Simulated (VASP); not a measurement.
# Si2P: single point with PBE

The system is Si2P.

```
CELL_PARAMETERS angstrom
3.15004 0.00000 0.00000
0.00000 3.15004 0.00000
0.00000 0.00000 4.95371
ATOMIC_POSITIONS crystal
Si 0.00000 0.00000 0.74151
Si 0.00000 0.00000 0.25849
P 0.50000 0.50000 0.00000
```

The cell was generated, and may not be a known phase.

```
Program             : VASP 6.6.1
Task                : single point
Functional          : PBE
Potentials or basis : VASP PAW PBE potentials, release 64 (Si, P)
Cutoff              : 520 eV
k mesh              : 6 × 6 × 4
Occupations         : gaussian, width 0.1 eV
Spin                : no spin polarisation
```

```
Pressure               : -0.2 GPa
Largest force          : 0.007 eV/Å
Band gap on the k mesh : zero (an odd number of electrons rules out a gap without spin polarisation)
```

Forces in eV/Å, atoms in the order of the input:
```
Si   0.000  0.000  0.007
Si   0.000  0.000 -0.007
P    0.000  0.000  0.000
```

Stress tensor (GPa, compression positive):
```
-0.14  0.00  0.00
 0.00 -0.14  0.00
 0.00  0.00 -0.22
```

Levels at points of the mesh, in eV from the Fermi level:
```csv
k point,band 3,band 4,band 5,band 6,band 7,band 8,band 9,band 10
"(0.00, 0.00, 0.00)",-7.69,-2.31,-2.31,-0.86,2.18,4.17,4.24,4.24
"(0.50, 0.00, 0.00)",-5.37,-4.89,-4.79,-1.65,0.20,1.72,3.55,4.60
"(0.50, 0.50, 0.00)",-7.30,-7.30,-3.35,-2.03,-1.66,-0.94,-0.94,0.89
"(0.00, 0.00, 0.50)",-2.52,-2.10,-2.10,-1.64,0.33,2.31,2.31,2.64
"(0.50, 0.00, 0.50)",-8.45,-6.21,0.27,0.96,2.21,2.34,2.67,2.75
"(0.50, 0.50, 0.50)",-7.00,-7.00,-6.37,-3.05,-3.05,-2.66,3.64,4.80
```

Wall time 11 s on 1 thread of AMD EPYC 7R13, on a shared host, peak memory 0.16 GiB.

Caveat: an odd number of electrons without spin polarisation forces a metal; a magnetic or distorted state may lie lower.
